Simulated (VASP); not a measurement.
# Ti2TeP2 (P-6m2) in VASP: single point with PBE

Aim: the single point of Ti2TeP2 with PBE.

Everything below comes from runs of VASP 6.6.1. Logs are shortened: lines on timing, memory, paths and dates and some standing lists are left out, and cuts for length are marked.

## Step 1: The cell of the first run

The structure is hexagonal, space group P-6m2 (No. 187). The conventional cell has a = 3.957 Å, b = 3.957 Å, c = 8.013 Å, α = 90.00°, β = 90.00°, γ = 120.00°. Within 3.1 Å of Ti (site symmetry 3m) lie 1 P at 2.34 Å and 3 Te at 2.83 Å. Te (site symmetry -6m2) has 6 Ti at 2.83 Å within 3.7 Å. Within 3.0 Å of P (site symmetry -6m2) lie 3 P at 2.28 Å. Within 3.0 Å of P (site symmetry -6m2) lie 3 P at 2.28 Å and 2 Ti at 2.34 Å.

The cell was generated, and may not be a known phase.

## Step 2: Single point, PBE

Input file INCAR:

```
  ALGO = Normal
  EDIFF = 1E-6
  ENCUT = 500
  GGA = PE
  GGA_COMPAT = False
  ISIF = 2
  ISMEAR = 0
  LASPH = True
  LCHARG = False
  LREAL = False
  LWAVE = False
  NBANDS = 28
  NELM = 120
  PREC = Accurate
  SIGMA = 0.2
```

Input file KPOINTS:

```
k-points
0
Gamma
  5 5 2
```

Input file POSCAR:

```
Ti2TeP2
1.0
    3.9566481770      0.0000000000      0.0000000000
   -1.9783240885      3.4265578351      0.0000000000
    0.0000000000      0.0000000000      8.0129049083
Ti Te P
2 1 2
Direct
    0.6666666667      0.3333333333      0.2075410676
    0.6666666667      0.3333333333      0.7924589324
    0.3333333333      0.6666666667      0.0000000000
    0.3333333333      0.6666666667      0.5000000000
    0.6666666667      0.3333333333      0.5000000000
```

Potentials or basis: VASP PAW PBE potentials, release 64 (Ti_sv, Te, P).

Started as:

```
$ cat potpaw_PBE.64/Ti_sv/POTCAR potpaw_PBE.64/Te/POTCAR potpaw_PBE.64/P/POTCAR > POTCAR
$ mpirun -np 1 vasp_std > vasp.out
```

OUTCAR:

```text
EDIFF = 1E-6
   ENCUT = 500
   GGA = PE
   ISIF = 2
   ISMEAR = 0
   LASPH = True
   LREAL = False
   NELM = 120
   PREC = Accurate

 ion  position               nearest neighbor table
   1  0.667  0.333  0.208-   5 2.34   3 2.83   3 2.83   3 2.83
   2  0.667  0.333  0.792-   5 2.34   3 2.83   3 2.83   3 2.83
   3  0.333  0.667  0.000-   1 2.83   2 2.83   1 2.83   2 2.83   1 2.83   2 2.83
   4  0.333  0.667  0.500-   5 2.28   5 2.28   5 2.28
   5  0.667  0.333  0.500-   4 2.28   4 2.28   4 2.28   1 2.34   2 2.34

  LATTYP: Found a hexagonal cell.
 ALAT       =     3.9566481770
 C/A-ratio  =     2.0251749839

  Lattice vectors:

 A1 = (   3.9566481770,   0.0000000000,   0.0000000000)
 A2 = (  -1.9783240885,   3.4265578351,   0.0000000000)
 A3 = (   0.0000000000,   0.0000000000,   8.0129049083)

Analysis of symmetry for initial positions (statically):
=====================================================================
 Subroutine PRICEL returns:
 Original cell was already a primitive cell.

 Routine SETGRP: Setting up the symmetry group for a
 hexagonal supercell.

 Subroutine GETGRP returns: Found 12 space group operations
 (whereof 12 operations were pure point group operations)
 out of a pool of 24 trial point group operations.

The static configuration has the point symmetry D_3h.

Analysis of symmetry for dynamics (positions and initial velocities):
=====================================================================
 Subroutine PRICEL returns:
 Original cell was already a primitive cell.

 Routine SETGRP: Setting up the symmetry group for a
 hexagonal supercell.

 Subroutine GETGRP returns: Found 12 space group operations
 (whereof 12 operations were pure point group operations)
 out of a pool of 24 trial point group operations.

The dynamic configuration has the point symmetry D_3h.

 Subroutine INISYM returns: Found 12 space group operations
 (whereof 12 operations are pure point group operations),
 and found     1 'primitive' translations

----------------------------------------------------------------------------------------

                                     Primitive cell

  volume of cell :     108.6364

  direct lattice vectors                    reciprocal lattice vectors
     3.956648177  0.000000000  0.000000000     0.252739176  0.145919031  0.000000000
    -1.978324088  3.426557835  0.000000000     0.000000000  0.291838063  0.000000000
     0.000000000  0.000000000  8.012904908     0.000000000  0.000000000  0.124798686

  length of vectors
     3.956648177  3.956648177  8.012904908     0.291838063  0.291838063  0.124798686

  position of ions in fractional coordinates (direct lattice)
     0.666666667  0.333333333  0.207541068
     0.666666667  0.333333333  0.792458932
     0.333333333  0.666666667  0.000000000
     0.333333333  0.666666667  0.500000000
     0.666666667  0.333333333  0.500000000

  ion indices of the primitive-cell ions
   primitive index   ion index
                 1           1
                 2           2
                 3           3
                 4           4
                 5           5

----------------------------------------------------------------------------------------

 KPOINTS: k-points

Automatic generation of k-mesh.
 Grid dimensions read from file:
 generate k-points for:    5    5    2

 Generating k-lattice:

  Cartesian coordinates                     Fractional coordinates (reciprocal lattice)
     0.050547835  0.029183806  0.000000000     0.200000000  0.000000000  0.000000000
     0.000000000  0.058367613  0.000000000     0.000000000  0.200000000  0.000000000
     0.000000000  0.000000000  0.062399343     0.000000000  0.000000000  0.500000000

  Length of vectors
     0.058367613  0.058367613  0.062399343

  Shift w.r.t. Gamma in fractional coordinates (k-lattice)
     0.000000000  0.000000000  0.000000000

 Subroutine IBZKPT returns following result:
 ===========================================

 Found     10 irreducible k-points:

 Following reciprocal coordinates:
            Coordinates               Weight
  0.000000  0.000000  0.000000      1.000000
  0.200000  0.000000  0.000000      6.000000
  0.400000 -0.000000  0.000000      6.000000
  0.200000  0.200000  0.000000      6.000000
  0.400000  0.200000  0.000000      6.000000
  0.000000  0.000000  0.500000      1.000000
  0.200000  0.000000  0.500000      6.000000
  0.400000 -0.000000  0.500000      6.000000
  0.200000  0.200000  0.500000      6.000000
  0.400000  0.200000  0.500000      6.000000
   k-points           NKPTS =     10   k-points in BZ     NKDIM =     10   number of bands    NBANDS=     28
   number of dos      NEDOS =    301   number of ions     NIONS =      5
   total plane-waves  NPLWV =  54000
   dimension x,y,z NGX =    30 NGY =   30 NGZ =   60
   dimension x,y,z NGXF=    60 NGYF=   60 NGZF=  120
   ions per type =               2   1   2
   NGX,Y,Z   is equivalent  to a cutoff of  12.61, 12.61, 12.45 a.u.
   NGXF,Y,Z  is equivalent  to a cutoff of  25.21, 25.21, 24.90 a.u.
 SYSTEM =  unknown system
   PREC   = accura    normal or accurate (medium, high low for compatibility)
   ISTART =      0    job   : 0-new  1-cont  2-samecut
   ICHARG =      2    charge: 1-file 2-atom 10-const
   ISPIN  =      1    spin polarized calculation?
   LNONCOLLINEAR =      F non collinear calculations
   LSORBIT =      F    spin-orbit coupling
   LASPH  =      T    aspherical Exc in radial PAW
   ENCUT  =  500.0 eV  36.75 Ry    6.06 a.u.   7.21  7.21 14.61*2*pi/ulx,y,z
   NELM   =    120;   NELMIN=  2; NELMDL= -5     # of ELM steps
   EDIFF  = 0.1E-05   stopping-criterion for ELM
   LREAL  =      F    real-space projection
   EDIFFG = 0.1E-04   stopping-criterion for IOM
   NSW    =      0    number of steps for IOM
   IBRION =     -1    ionic relax: 0-MD 1-quasi-New 2-CG
   NFREE  =      0    steps in history (QN), initial steepest desc. (CG)
   ISIF   =      2    stress and relaxation
   ISYM   =      2    0-nonsym 1-usesym 2-fastsym
   POTIM  = 0.5000    time-step for ionic-motion
   TEBEG  =    0.0;   TEEND  =   0.0 temperature during run
   PSTRESS=    0.0 pullay stress
   NELECT =      40.0000    total number of electrons
   NUPDOWN=      -1.0000    fix difference up-down
   EMIN   =  10.00;   EMAX   =-10.00  energy-range for DOS
   EFERMI =   0.00;   METHOD = LEGACY
   ISMEAR =     0;   SIGMA  =   0.20  broadening in eV -4-tet -1-fermi 0-gaus
   EFERMI_NEDOS =   21; number of points for ismear=-14 and -15
   IALGO  =     38    algorithm
   IMIX   =      4    mixing-type and parameters
     AMIX     =   0.40;   BMIX     =  1.00
     AMIX_MAG =   1.60;   BMIX_MAG =  1.00
  volume/ion in A,a.u.               =      21.73       146.62
  Fermi-wavevector in a.u.,A,eV,Ry     =   1.173374  2.217355 18.732579  1.376806
  Thomas-Fermi vector in A             =   2.309788
   LORBIT       =      0    0 simple, 1 ext, 2 COOP (PROOUT), +10 PAW based schemes
   GGA     = PE    functional components
   LHFCALC =     F    Hartree Fock is set to
   AEXX    =    0.0000 exact exchange contribution
   IVDW    =     0    specifies the selected vdW correction
   LEPSILON=     F    determine dielectric tensor
   LRPA    =     F    only Hartree local field effects (RPA)
 non-spin polarized calculation
 Gauss-broadening in eV      SIGMA  =   0.20
  energy-cutoff  :      500.00
  volume of cell :      108.64
 maximum number of plane-waves:      2776
 NGX is ok and might be reduce to    30

 number of electron      40.0000006 magnetization

 Free energy of the ion-electron system (eV)
  ---------------------------------------------------
  ext. energy  EPLUGINS =         0.00000000
  ---------------------------------------------------
  free energy    TOTEN  =       -29.38083670 eV

  energy without entropy =      -29.27518605  energy(sigma->0) =      -29.32801138

 E-fermi :   7.2212     XC(G=0): -10.0785

 val. band max:        7.2170592624   @ k =   0.4000   0.2000   0.0000
 cond. band min:       7.2476268884   @ k =   0.2000   0.2000   0.0000
 fundamental gap:      0.0305676260
 Fermi energy:         7.2211688524

 k-point     1 :       0.0000    0.0000    0.0000
  band No.  band energies     occupation
      1     -50.2572      2.00000
      2     -50.2530      2.00000
      3     -26.5533      2.00000
      4     -26.5460      2.00000
      5     -26.5460      2.00000
      6     -26.5404      2.00000
[... 20 lines left out ...]
     27       7.7323      0.00030
     28       8.7830      0.00000

 k-point     2 :       0.2000    0.0000    0.0000
  band No.  band energies     occupation
      1     -50.2567      2.00000
      2     -50.2525      2.00000
      3     -26.5550      2.00000
      4     -26.5504      2.00000
      5     -26.5480      2.00000
      6     -26.5475      2.00000
[... 20 lines left out ...]
     27       8.6394      0.00000
     28       9.3089      0.00000

 k-point     3 :       0.4000   -0.0000    0.0000
  band No.  band energies     occupation
      1     -50.2560      2.00000
      2     -50.2518      2.00000
      3     -26.5671      2.00000
      4     -26.5591      2.00000
      5     -26.5513      2.00000
      6     -26.5481      2.00000
[... 20 lines left out ...]
     27       9.1795      0.00000
     28       9.4111      0.00000

 k-point     4 :       0.2000    0.2000    0.0000
  band No.  band energies     occupation
      1     -50.2561      2.00000
      2     -50.2519      2.00000
      3     -26.5628      2.00000
      4     -26.5550      2.00000
      5     -26.5526      2.00000
      6     -26.5485      2.00000
[... 144 lines left out ...]
     27       8.8385      0.00000
     28       8.8997      0.00000

 k-point     9 :       0.2000    0.2000    0.5000
  band No.  band energies     occupation
      1     -50.2560      2.00000
      2     -50.2520      2.00000
      3     -26.5626      2.00000
      4     -26.5552      2.00000
      5     -26.5525      2.00000
      6     -26.5461      2.00000
[... 20 lines left out ...]
     27       8.9335      0.00000
     28       9.0199      0.00000

 k-point    10 :       0.4000    0.2000    0.5000
  band No.  band energies     occupation
      1     -50.2556      2.00000
      2     -50.2517      2.00000
      3     -26.5666      2.00000
      4     -26.5588      2.00000
      5     -26.5565      2.00000
      6     -26.5496      2.00000
[... 20 lines left out ...]
     27       8.8030      0.00000
     28       9.1808      0.00000

------------------------ aborting loop because EDIFF is reached ----------------------------------------

  FORCE on cell =-STRESS in cart. coord.  units (eV):
  Direction    XX          YY          ZZ          XY          YZ          ZX
  --------------------------------------------------------------------------------------
  -------------------------------------------------------------------------------------
  Total       -0.3555214     -0.3555214     -0.2463499      0.0000000      0.0000000      0.0000000
  in kB       -5.2432529     -5.2432529     -3.6331849      0.0000000      0.0000000      0.0000000
  external PRESSURE =      -4.7065636 kB  Pullay stress =       0.0000000 kB

 VOLUME and BASIS-vectors are now :
 -----------------------------------------------------------------------------
  energy-cutoff  :      500.00
  volume of cell :      108.64
      direct lattice vectors                 reciprocal lattice vectors
     3.956648177  0.000000000  0.000000000     0.252739176  0.145919031  0.000000000
    -1.978324088  3.426557835  0.000000000     0.000000000  0.291838063  0.000000000
     0.000000000  0.000000000  8.012904908     0.000000000  0.000000000  0.124798686

 POSITION                                       TOTAL-FORCE (eV/Angst)
 -----------------------------------------------------------------------------------
      1.97832      1.14219      1.66301         0.000000      0.000000     -0.025727
      1.97832      1.14219      6.34990        -0.000000      0.000000      0.025727
     -0.00000      2.28437      0.00000         0.000000      0.000000      0.000000
     -0.00000      2.28437      4.00645        -0.000000      0.000000      0.000000
      1.97832      1.14219      4.00645         0.000000      0.000000      0.000000
 -----------------------------------------------------------------------------------
    total drift:                               -0.000001      0.000000      0.000000

  FREE ENERGIE OF THE ION-ELECTRON SYSTEM (eV)
  ---------------------------------------------------
  free  energy   TOTEN  =       -29.3808367037 eV

  energy  without entropy=      -29.2751860544  energy(sigma->0) =      -29.32801138
```

It took 44 s on 1 thread of Intel Xeon 8481C, shared host; peak memory 0.23 GiB.

What came out:

```
Free energy            : -29.3808 eV
Pressure               : -0.5 GPa
Largest force          : 0.026 eV/Å
Band gap on the k mesh : zero (bands 20 and 21 overlap by 0.21 eV)
```

Forces in eV/Å, atoms in the order of the input:
```
Ti   0.000  0.000 -0.026
Ti   0.000  0.000  0.026
Te   0.000  0.000  0.000
P    0.000  0.000  0.000
P    0.000  0.000  0.000
```

Stress tensor (GPa, compression positive):
```
-0.52  0.00  0.00
 0.00 -0.52  0.00
 0.00  0.00 -0.36
```

Levels at points of the mesh, in eV from the Fermi level:
```
           k point  band 16  band 17  band 18  band 19  band 20  band 21  band 22  band 23  band 24  band 25
(0.00, 0.00, 0.00)    -2.56    -2.56    -0.75     0.05     0.05     0.25     0.27     0.27     0.45     0.45
(0.00, 0.00, 0.50)    -2.53    -2.53    -1.74    -0.45    -0.45    -0.09    -0.09     0.75     0.75     1.65
```

Caveat: the k points lie up to 0.39 Å⁻¹ apart; spin-orbit coupling is left out, which moves the levels of the heavy elements.

The gap in the log of VASP goes by the Fermi energy; the results here count the filled bands.